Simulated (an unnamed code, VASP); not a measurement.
**One calculation of TaRe, two programs**

```
Ta Re
1.0
     1.59633   -2.28932    0.00000
     1.59633    2.28932    0.00000
     0.00000    0.00000    4.44409
Ta Re
1 1
Direct
  0.50000 0.50000 0.50000
  0.00000 0.00000 0.00000
```

Alike in both runs: task single point; functional LDA; k mesh 6 × 6 × 4; occupations gaussian, width 0.1 eV; no spin polarisation.

|  | VASP | unnamed code |
| --- | --- | --- |
| version | VASP 6.6.1 | unnamed code |
| potentials or method | VASP PAW LDA potentials, release 64 (Ta_sv_GW, Re_sv_GW) | scalar-relativistic, plane waves, PAW |
| plane-wave cutoff (eV) | 560 | 420 |
| valence electrons in the cell | 28 | 28 |

```csv
,VASP,unnamed code,unnamed code less VASP
gap on the k mesh at the Fermi level (eV),none,none,-
pressure (GPa),-11.4,-11.4,+0.01
"traceless stress, the component that is largest in VASP (GPa)",-3.37,-3.29,+0.085
```

LDA's correlation is that of Perdew and Zunger in VASP and of Perdew and Wang (1992) in the unnamed code. A gap of «none» marks a metal or a gap that the smearing closes.

The k mesh is coarse, so the values compare programs but aren't converged. Neither program's run includes spin-orbit coupling.
